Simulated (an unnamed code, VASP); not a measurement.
One calculation of Be3NbAs, two programs

The input INCAR:

```
PREC = Accurate ; ENCUT = 600
EDIFF = 1E-6 ; ISMEAR = 0
SIGMA = 0.1 ; LREAL = False
LASPH = True ; NELM = 60
ALGO = Normal ; ISIF = 3
LWAVE = False ; LCHARG = False
GGA = PE ; IBRION = 2
NSW = 90 ; EDIFFG = -0.04
```

File KPOINTS:

```
Automatic mesh
0
Gamma
  4 4 4
```

File POSCAR:

```
Be3NbAs
1.0
    3.8330592649      0.0000000000      0.0000000000
    0.0000000000      3.8330592649      0.0000000000
    0.0000000000      0.0000000000      3.8330592649
Be Nb As
3 1 1
Direct
    0.0000000000      0.5000000000      0.5000000000
    0.5000000000      0.0000000000      0.5000000000
    0.5000000000      0.5000000000      0.0000000000
    0.0000000000      0.0000000000      0.0000000000
    0.5000000000      0.5000000000      0.5000000000
```

Input for the unnamed code:

```yaml
crystal:
  lattice:
    - [3.8330592649, 0.0, 0.0]
    - [0.0, 3.8330592649, 0.0]
    - [0.0, 0.0, 3.8330592649]
  atoms:
    - { symbol: Be, position: [0.0, 0.5, 0.5] }
    - { symbol: Be, position: [0.5, 0.0, 0.5] }
    - { symbol: Be, position: [0.5, 0.5, 0.0] }
    - { symbol: Nb, position: [0.0, 0.0, 0.0] }
    - { symbol: As, position: [0.5, 0.5, 0.5] }
basis:
  ecutwfc: 420
kpoints:
  mp_grid: { grid: [4, 4, 4] }
hamiltonian:
  xc: pbe
scf:
  occupations: { method: gaussian, width: 0.1 }
  lower_state_search: "off"
output:
  forces: true
  stress: true
  eigenvalues: true
relax:
  adjacent_minimum: "off"
  f_tol: 0.04
  max_steps: 70
  cell: { stress_tol: 0.4 }
```

Alike in both runs: task relaxation of cell and atoms; functional PBE; k mesh 4 × 4 × 4; occupations gaussian, width 0.1 eV; no spin polarisation.

|  | VASP | unnamed code |
| --- | --- | --- |
| version | VASP 6.6.1 | unnamed code |
| potentials or method | VASP PAW PBE potentials, release 64 (Be, Nb_sv, As), cutoff 600 eV | scalar-relativistic, plane waves, PAW |
| valence electrons in the cell | 24 | 34 |

The unnamed code gave:

| Property | Result |
| --- | --- |
| gap on the k mesh at the Fermi level, each at its own relaxed structure (eV) | none |
| relaxed volume (Å³/atom) | 14.38 |
| relaxed length of the cell vector where the two differ most in proportion (Å) | 4.158 |

Task: Which values does VASP return?

Result: gap on the k mesh at the Fermi level, each at its own relaxed structure (eV): none; relaxed volume (Å³/atom): 14.39; relaxed length of the cell vector where the two differ most in proportion (Å): 4.159.

A gap of «none» marks a metal or a gap that the smearing closes. VASP's potentials hold 24 valence electrons a cell and the unnamed code's 34, so a difference there can come from the potentials and not from the codes.

The k mesh is coarse, so the values compare programs but aren't converged. Noted on VASP's run: the volume moved by over 15 %.

Run times:

|  | unnamed code | VASP |
| --- | --- | --- |
| wall time | 9.2 s | not given |
| run on | 1 thread | 1 core |
| processor | Arm Neoverse V1 | Intel Xeon Platinum 8488C (Sapphire Rapids) |
| launch command | `dft run input.yaml --threads 1 --pin off --max-ram 2560MiB --backend cpu --events-out ev --progress --plain --runs-dir out` | `mpirun -np 1 vasp_std > vasp.out` |

Each run was timed once on a host shared with other jobs, which can slow it. The unnamed code's time covers its whole relaxation, of 7 steps. The unnamed code was a development build. These times show the scale of the cost.
